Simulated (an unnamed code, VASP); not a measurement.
**Two plane-wave programs on Cd3TeSe2**

```
Cd Te Se
1.0
     4.25202    0.00000    0.00000
    -2.12601    3.68235    0.00000
     0.00000    0.00000   10.41527
Cd Te Se
3 1 2
Cartesian
  0.0000 0.0000 0.0000
  2.1260 1.2275 3.4718
  0.0000 2.4549 6.9435
  0.0000 0.0000 7.8115
  2.1260 1.2275 0.8679
  0.0000 2.4549 4.3397
```

Alike in both runs: task relaxation of cell and atoms; functional PBE; k mesh 6 × 6 × 2; occupations gaussian, width 0.1 eV; no spin polarisation.

```csv
,VASP,unnamed code
version,VASP 6.6.1,unnamed code
potentials or method,"VASP PAW PBE potentials, release 64 (Cd, Te, Se), cutoff 600 eV","scalar-relativistic, plane waves, PAW"
valence electrons in the cell,54,108
```

The unnamed code gave:

```
gap on the k mesh at the Fermi level, each at its own relaxed structure (eV)  : 0.10
relaxed volume (Å³/atom)                                                      : 31.72
relaxed length of the cell vector where the two differ most in proportion (Å) : 4.475
```

Q: Which values does VASP return?

A: gap on the k mesh at the Fermi level, each at its own relaxed structure (eV): 0.09; relaxed volume (Å³/atom): 31.94; relaxed length of the cell vector where the two differ most in proportion (Å): 4.487.

VASP's potentials hold 54 valence electrons a cell and the unnamed code's 108, so a difference there can come from the potentials and not from the codes.

Spin-orbit coupling is off throughout. Noted on VASP's run: the volume moved by over 15 %.

How long it took:

- unnamed code: 49 s of wall time on 1 thread of an AMD EPYC 7R43 (Zen 3), started by `dft run input.yaml --threads 1 --pin off --max-ram 2560MiB --backend cpu --events-out ev --progress --plain --runs-dir out`.

Each time is that of a single run on a shared host, so it is rough. The unnamed code's time covers its whole relaxation, of 4 steps. The unnamed code was a development build.
